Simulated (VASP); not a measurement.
# TaC (Fm-3m) in VASP: single point with LDA

Aim: the single point of TaC with LDA.

Everything below comes from runs of VASP 6.6.1. Logs are shortened: lines on timing, memory, paths and dates and some standing lists are left out, and cuts for length are marked.

### Step 1. The cell of the first run

The structure is cubic, space group Fm-3m (No. 225). Conventional cell: a = 4.505 Å, b = 4.505 Å, c = 4.505 Å, α = 90.00°, β = 90.00°, γ = 90.00°. Ta (site symmetry m-3m) has 6 C at 2.25 Å within 3.0 Å. Within 3.0 Å of C (site symmetry m-3m) lie 6 Ta at 2.25 Å.

### Step 2. Single point, LDA

File INCAR:

```
SYSTEM = TaC
PREC = Accurate
ENCUT = 700
EDIFF = 1E-6
ISMEAR = -1
SIGMA = 0.05
LREAL = .False.
LASPH = .True.
NELM = 120
ALGO = Normal
ISIF = 2
LWAVE = .False.
LCHARG = .False.
NBANDS = 16
GGA_COMPAT = .False.
```

File KPOINTS:

```
Automatic mesh
0
Gamma
  10 10 10
  0 0 0
```

File POSCAR:

```
TaC
1.0
    0.0000000000      2.2522533547      2.2522533547
    2.2522533547      0.0000000000      2.2522533547
    2.2522533547      2.2522533547      0.0000000000
Ta C
1 1
Direct
    0.0000000000      0.0000000000      0.0000000000
    0.5000000000      0.5000000000      0.5000000000
```

Potentials or basis: VASP PAW LDA potentials, release 64 (Ta_sv_GW, C).

The run is started by

```console
$ cat potpaw_LDA.64/Ta_sv_GW/POTCAR potpaw_LDA.64/C/POTCAR > POTCAR
$ mpirun -np 1 vasp_std > vasp.out
```

OUTCAR:

```text
SYSTEM = TaC
   PREC = Accurate
   ENCUT = 700
   EDIFF = 1E-6
   ISMEAR = -1
   LREAL = .False.
   LASPH = .True.
   NELM = 120
   ISIF = 2

 ion  position               nearest neighbor table
   1  0.000  0.000  0.000-   2 2.25   2 2.25   2 2.25   2 2.25   2 2.25   2 2.25
   2  0.500  0.500  0.500-   1 2.25   1 2.25   1 2.25   1 2.25   1 2.25   1 2.25

  LATTYP: Found a face centered cubic cell.
 ALAT       =     4.5045067094

  Lattice vectors:

 A1 = (   0.0000000000,   2.2522533547,   2.2522533547)
 A2 = (   2.2522533547,   0.0000000000,   2.2522533547)
 A3 = (   2.2522533547,   2.2522533547,   0.0000000000)

Analysis of symmetry for initial positions (statically):
=====================================================================
 Subroutine PRICEL returns:
 Original cell was already a primitive cell.

 Routine SETGRP: Setting up the symmetry group for a
 face centered cubic supercell.

 Subroutine GETGRP returns: Found 48 space group operations
 (whereof 48 operations were pure point group operations)
 out of a pool of 48 trial point group operations.

The static configuration has the point symmetry O_h .

Analysis of symmetry for dynamics (positions and initial velocities):
=====================================================================
 Subroutine PRICEL returns:
 Original cell was already a primitive cell.

 Routine SETGRP: Setting up the symmetry group for a
 face centered cubic supercell.

 Subroutine GETGRP returns: Found 48 space group operations
 (whereof 48 operations were pure point group operations)
 out of a pool of 48 trial point group operations.

The dynamic configuration has the point symmetry O_h .

 Subroutine INISYM returns: Found 48 space group operations
 (whereof 48 operations are pure point group operations),
 and found     1 'primitive' translations

----------------------------------------------------------------------------------------

                                     Primitive cell

  volume of cell :      22.8498

  direct lattice vectors                    reciprocal lattice vectors
     0.000000000  2.252253355  2.252253355    -0.221999891  0.221999891  0.221999891
     2.252253355  0.000000000  2.252253355     0.221999891 -0.221999891  0.221999891
     2.252253355  2.252253355  0.000000000     0.221999891  0.221999891 -0.221999891

  length of vectors
     3.185167240  3.185167240  3.185167240     0.384515091  0.384515091  0.384515091

  position of ions in fractional coordinates (direct lattice)
     0.000000000  0.000000000  0.000000000
     0.500000000  0.500000000  0.500000000

  ion indices of the primitive-cell ions
   primitive index   ion index
                 1           1
                 2           2

----------------------------------------------------------------------------------------

 KPOINTS: Automatic mesh

Automatic generation of k-mesh.
 Grid dimensions read from file:
 generate k-points for:   10   10   10

 Generating k-lattice:

  Cartesian coordinates                     Fractional coordinates (reciprocal lattice)
    -0.022199989  0.022199989  0.022199989     0.100000000  0.000000000  0.000000000
     0.022199989 -0.022199989  0.022199989     0.000000000  0.100000000  0.000000000
     0.022199989  0.022199989 -0.022199989     0.000000000  0.000000000  0.100000000

  Length of vectors
     0.038451509  0.038451509  0.038451509

  Shift w.r.t. Gamma in fractional coordinates (k-lattice)
     0.000000000  0.000000000  0.000000000

 Subroutine IBZKPT returns following result:
 ===========================================

 Found     47 irreducible k-points:

 Following reciprocal coordinates:
            Coordinates               Weight
  0.000000  0.000000  0.000000      1.000000
  0.100000  0.000000  0.000000      8.000000
  0.200000  0.000000  0.000000      8.000000
  0.300000  0.000000  0.000000      8.000000
  0.400000  0.000000  0.000000      8.000000
  0.500000  0.000000  0.000000      4.000000
[... 16 lines left out ...]
  0.300000  0.300000  0.000000      6.000000
  0.400000  0.300000  0.000000     24.000000
 [... further k-points ...]
   k-points           NKPTS =     47   k-points in BZ     NKDIM =     47   number of bands    NBANDS=     16
   number of dos      NEDOS =    301   number of ions     NIONS =      2
   total plane-waves  NPLWV =  21952
   dimension x,y,z NGX =    28 NGY =   28 NGZ =   28
   dimension x,y,z NGXF=    56 NGYF=   56 NGZF=   56
   ions per type =               1   1
   NGX,Y,Z   is equivalent  to a cutoff of  14.61, 14.61, 14.61 a.u.
   NGXF,Y,Z  is equivalent  to a cutoff of  29.23, 29.23, 29.23 a.u.
 SYSTEM =  TaC
   PREC   = accura    normal or accurate (medium, high low for compatibility)
   ISTART =      0    job   : 0-new  1-cont  2-samecut
   ICHARG =      2    charge: 1-file 2-atom 10-const
   ISPIN  =      1    spin polarized calculation?
   LNONCOLLINEAR =      F non collinear calculations
   LSORBIT =      F    spin-orbit coupling
   LASPH  =      T    aspherical Exc in radial PAW
   ENCUT  =  700.0 eV  51.45 Ry    7.17 a.u.   6.87  6.87  6.87*2*pi/ulx,y,z
   NELM   =    120;   NELMIN=  2; NELMDL= -5     # of ELM steps
   EDIFF  = 0.1E-05   stopping-criterion for ELM
   LREAL  =      F    real-space projection
   EDIFFG = 0.1E-04   stopping-criterion for IOM
   NSW    =      0    number of steps for IOM
   IBRION =     -1    ionic relax: 0-MD 1-quasi-New 2-CG
   NFREE  =      0    steps in history (QN), initial steepest desc. (CG)
   ISIF   =      2    stress and relaxation
   ISYM   =      2    0-nonsym 1-usesym 2-fastsym
   POTIM  = 0.5000    time-step for ionic-motion
   TEBEG  =    0.0;   TEEND  =   0.0 temperature during run
   PSTRESS=    0.0 pullay stress
   NELECT =      17.0000    total number of electrons
   NUPDOWN=      -1.0000    fix difference up-down
   EMIN   =  10.00;   EMAX   =-10.00  energy-range for DOS
   EFERMI =   0.00;   METHOD = LEGACY
   ISMEAR =    -1;   SIGMA  =   0.05  broadening in eV -4-tet -1-fermi 0-gaus
   EFERMI_NEDOS =   21; number of points for ismear=-14 and -15
   IALGO  =     38    algorithm
   IMIX   =      4    mixing-type and parameters
     AMIX     =   0.40;   BMIX     =  1.00
     AMIX_MAG =   1.60;   BMIX_MAG =  1.00
  volume/ion in A,a.u.               =      11.42        77.10
  Fermi-wavevector in a.u.,A,eV,Ry     =   1.483419  2.803256 29.940063  2.200533
  Thomas-Fermi vector in A             =   2.597083
   LORBIT       =      0    0 simple, 1 ext, 2 COOP (PROOUT), +10 PAW based schemes
   GGA     = CA    functional components
   LHFCALC =     F    Hartree Fock is set to
   AEXX    =    0.0000 exact exchange contribution
   IVDW    =     0    specifies the selected vdW correction
   LEPSILON=     F    determine dielectric tensor
   LRPA    =     F    only Hartree local field effects (RPA)
 non-spin polarized calculation
  energy-cutoff  :      700.00
  volume of cell :       22.85
 maximum number of plane-waves:       982
   NGX = 13   NGY = 13   NGZ = 13

 number of electron      16.9999999 magnetization

 Free energy of the ion-electron system (eV)
  ---------------------------------------------------
  ext. energy  EPLUGINS =         0.00000000
  ---------------------------------------------------
  free energy    TOTEN  =       -26.73821225 eV

  energy without entropy =      -26.73572004  energy(sigma->0) =      -26.73696614

 E-fermi :  11.6871     XC(G=0): -13.5796

 val. band max:       11.6428772797   @ k =   0.2000   0.0000   0.0000
 cond. band min:      11.8547089665   @ k =  -0.4000   0.3000   0.0000
 fundamental gap:      0.2118316868
 Fermi energy:        11.6870651918

 k-point     1 :       0.0000    0.0000    0.0000
  band No.  band energies     occupation
      1     -56.7376      2.00000
      2     -23.1833      2.00000
      3     -23.1833      2.00000
      4     -23.1833      2.00000
      5      -2.6236      2.00000
      6      10.4505      2.00000
[... 8 lines left out ...]
     15      21.6443      0.00000
     16      35.1863      0.00000

 k-point     2 :       0.1000    0.0000    0.0000
  band No.  band energies     occupation
      1     -56.7337      2.00000
      2     -23.2479      2.00000
      3     -23.1899      2.00000
      4     -23.1899      2.00000
      5      -2.3550      2.00000
      6       9.3180      2.00000
[... 8 lines left out ...]
     15      22.3009      0.00000
     16      32.4047      0.00000

 k-point     3 :       0.2000    0.0000    0.0000
  band No.  band energies     occupation
      1     -56.7236      2.00000
      2     -23.4135      2.00000
      3     -23.2073      2.00000
      4     -23.2073      2.00000
      5      -1.5988      2.00000
      6       7.5914      2.00000
[... 8 lines left out ...]
     15      23.7947      0.00000
     16      29.4541      0.00000

 k-point     4 :       0.3000    0.0000    0.0000
  band No.  band energies     occupation
      1     -56.7112      2.00000
      2     -23.6118      2.00000
      3     -23.2287      2.00000
      4     -23.2287      2.00000
      5      -0.4861      2.00000
      6       5.8557      2.00000
[... 8 lines left out ...]
     15      24.4949      0.00000
     16      27.5058      0.00000

 k-point     5 :       0.4000    0.0000    0.0000
  band No.  band energies     occupation
      1     -56.7010      2.00000
      2     -23.7673      2.00000
      3     -23.2458      2.00000
      4     -23.2458      2.00000
      5       0.7944      2.00000
      6       4.2721      2.00000
[... 8 lines left out ...]
     15      24.9882      0.00000
     16      24.9903      0.00000

 k-point     6 :       0.5000    0.0000    0.0000
  band No.  band energies     occupation
      1     -56.6971      2.00000
      2     -23.8256      2.00000
      3     -23.2523      2.00000
      4     -23.2523      2.00000
      5       1.6820      2.00000
      6       3.2996      2.00000
[... 8 lines left out ...]
     15      23.8234      0.00000
     16      23.8234      0.00000

 k-point     7 :       0.1000    0.1000    0.0000
  band No.  band energies     occupation
      1     -56.7324      2.00000
      2     -23.2435      2.00000
      3     -23.2050      2.00000
      4     -23.2050      2.00000
      5      -2.2731      2.00000
      6       8.8578      2.00000
[... 8 lines left out ...]
     15      22.5178      0.00000
     16      32.3753      0.00000

 k-point     8 :       0.2000    0.1000    0.0000
  band No.  band energies     occupation
      1     -56.7245      2.00000
      2     -23.3665      2.00000
      3     -23.2292      2.00000
      4     -23.2170      2.00000
      5      -1.7047      2.00000
      6       7.4779      2.00000
[... 8 lines left out ...]
     15      23.7832      0.00000
     16      29.3841      0.00000

 k-point     9 :       0.3000    0.1000    0.0000
  band No.  band energies     occupation
      1     -56.7127      2.00000
      2     -23.5482      2.00000
      3     -23.2531      2.00000
      4     -23.2381      2.00000
      5      -0.7604      2.00000
      6       6.1127      2.00000
[... 8 lines left out ...]
     15      24.6446      0.00000
     16      27.4100      0.00000
[... 172 lines left out ...]
 k-point    19 :       0.5000    0.2000    0.0000
  band No.  band energies     occupation
      1     -56.6925      2.00000
      2     -23.7335      2.00000
      3     -23.3808      2.00000
      4     -23.3071      2.00000
      5       0.7111      2.00000
      6       4.6837      2.00000
[... 8 lines left out ...]
     15      23.0278      0.00000
     16      25.8560      0.00000

 k-point    20 :      -0.4000    0.2000    0.0000
  band No.  band energies     occupation
      1     -56.6917      2.00000
      2     -23.7370      2.00000
      3     -23.4148      2.00000
      4     -23.2855      2.00000
      5       1.0281      2.00000
      6       4.3221      2.00000
[... 8 lines left out ...]
     15      24.0570      0.00000
     16      24.9546      0.00000

 k-point    21 :      -0.3000    0.2000    0.0000
  band No.  band energies     occupation
      1     -56.6972      2.00000
      2     -23.6713      2.00000
      3     -23.4117      2.00000
      4     -23.2531      2.00000
      5       0.5993      2.00000
      6       4.7039      2.00000
[... 8 lines left out ...]
     15      24.6636      0.00000
     16      24.7577      0.00000

 k-point    22 :      -0.2000    0.2000    0.0000
  band No.  band energies     occupation
      1     -56.7068      2.00000
      2     -23.5764      2.00000
      3     -23.3557      2.00000
      4     -23.2222      2.00000
      5      -0.2614      2.00000
      6       5.6540      2.00000
[... 8 lines left out ...]
     15      25.0203      0.00000
     16      25.1408      0.00000

 k-point    23 :       0.3000    0.3000    0.0000
  band No.  band energies     occupation
      1     -56.7024      2.00000
      2     -23.5719      2.00000
      3     -23.3315      2.00000
      4     -23.3315      2.00000
      5      -0.6112      2.00000
      6       5.8155      2.00000
[... 8 lines left out ...]
     15      24.4313      0.00000
     16      27.5362      0.00000

 k-point    24 :       0.4000    0.3000    0.0000
  band No.  band energies     occupation
      1     -56.6943      2.00000
      2     -23.6539      2.00000
      3     -23.3751      2.00000
      4     -23.3555      2.00000
      5      -0.3161      2.00000
      6       5.9293      2.00000
[... 8 lines left out ...]
     15      23.4427      0.00000
     16      27.3517      0.00000

 [... further k-points ...]

------------------------ aborting loop because EDIFF is reached ----------------------------------------

  FORCE on cell =-STRESS in cart. coord.  units (eV):
  Direction    XX          YY          ZZ          XY          YZ          ZX
  --------------------------------------------------------------------------------------
  -------------------------------------------------------------------------------------
  Total       -2.6522101     -2.6522101     -2.6522101     -0.0000000      0.0000000      0.0000000
  in kB     -185.9673847   -185.9673847   -185.9673847     -0.0000000      0.0000000      0.0000000
  external PRESSURE =    -185.9673847 kB  Pullay stress =       0.0000000 kB

 VOLUME and BASIS-vectors are now :
 -----------------------------------------------------------------------------
  energy-cutoff  :      700.00
  volume of cell :       22.85
      direct lattice vectors                 reciprocal lattice vectors
     0.000000000  2.252253355  2.252253355    -0.221999891  0.221999891  0.221999891
     2.252253355  0.000000000  2.252253355     0.221999891 -0.221999891  0.221999891
     2.252253355  2.252253355  0.000000000     0.221999891  0.221999891 -0.221999891

 POSITION                                       TOTAL-FORCE (eV/Angst)
 -----------------------------------------------------------------------------------
      0.00000      0.00000      0.00000         0.000000     -0.000000     -0.000000
      2.25225      2.25225      2.25225         0.000000      0.000000      0.000000
 -----------------------------------------------------------------------------------
    total drift:                               -0.000000      0.000000      0.000000

  FREE ENERGIE OF THE ION-ELECTRON SYSTEM (eV)
  ---------------------------------------------------
  free  energy   TOTEN  =       -26.7382122460 eV

  energy  without entropy=      -26.7357200412  energy(sigma->0) =      -26.73696614
```

It took 22 s on 1 thread of AMD EPYC 7R13 (Zen 3), shared host; peak memory 0.14 GiB.

Results:

```yaml
Free_energy: -26.7382 eV
Pressure: -18.6 GPa
Band_gap_on_the_k_mesh: zero (an odd number of electrons rules out a gap without spin polarisation)
```

Levels at points of the mesh, in eV from the Fermi level:
```csv
k point,band 7,band 8,band 9,band 10,band 11,band 12
"(0.00, 0.00, 0.00)",-1.24,-1.24,-0.35,-0.35,-0.35,0.66
"(0.50, 0.00, 0.00)",-5.21,-5.21,2.61,2.61,3.56,5.43
"(0.50, 0.50, 0.00)",-4.29,-1.61,-1.61,2.52,3.91,3.91
```

Caveat: the cell stands under tension; spin-orbit coupling is left out, which moves the levels of the heavy elements.

The gap in the log of VASP goes by the Fermi energy; the results here count the filled bands.